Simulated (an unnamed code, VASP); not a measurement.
## Two plane-wave programs on MgH2Ir2

```
Mg H Ir
1.0
     2.87382    0.00000    0.00000
    -1.43691    2.48880    0.00000
     0.00000    0.00000    8.12295
Mg H Ir
1 2 2
Direct
  0.00000 0.00000 0.00000
  0.33333 0.66667 0.24400
  0.66667 0.33333 0.75600
  0.00000 0.00000 0.33507
  0.00000 0.00000 0.66493
```

Alike in both runs: task relaxation of cell and atoms; functional PBE; k mesh 18 × 18 × 6; occupations gaussian, width 0.1 eV; no spin polarisation.

|  | VASP | unnamed code |
| --- | --- | --- |
| version | VASP 6.6.1 | unnamed code |
| potentials or method | VASP PAW PBE potentials, release 64 (Mg, H, Ir) | scalar-relativistic, plane waves, PAW |
| plane-wave cutoff (eV) | 600 | 420 |
| valence electrons in the cell | 22 | 46 |

|  | VASP | unnamed code | unnamed code less VASP |
| --- | --- | --- | --- |
| gap on the k mesh at the Fermi level, each at its own relaxed structure (eV) | none | none | - |
| relaxed volume (Å³/atom) | 11.53 | 11.52 | -0.009 |
| relaxed length of the cell vector where the two differ most in proportion (Å) | 8.304 | 8.324 | +0.0202 |

A gap of «none» marks a metal or a gap that the smearing closes. VASP's potentials hold 22 valence electrons a cell and the unnamed code's 46, so a difference there can come from the potentials and not from the codes.

Spin-orbit coupling is off throughout.

Run times:

- unnamed code: 154 s of wall time on 1 thread of an Arm Neoverse V1, started by `dft run input.yaml --threads 1 --pin off --max-ram 2560MiB --backend cpu --events-out ev --progress --plain --runs-dir out`.

Each run was timed once on a host shared with other jobs, which can slow it. The unnamed code's time covers its whole relaxation, of 8 steps. The unnamed code was a development build.
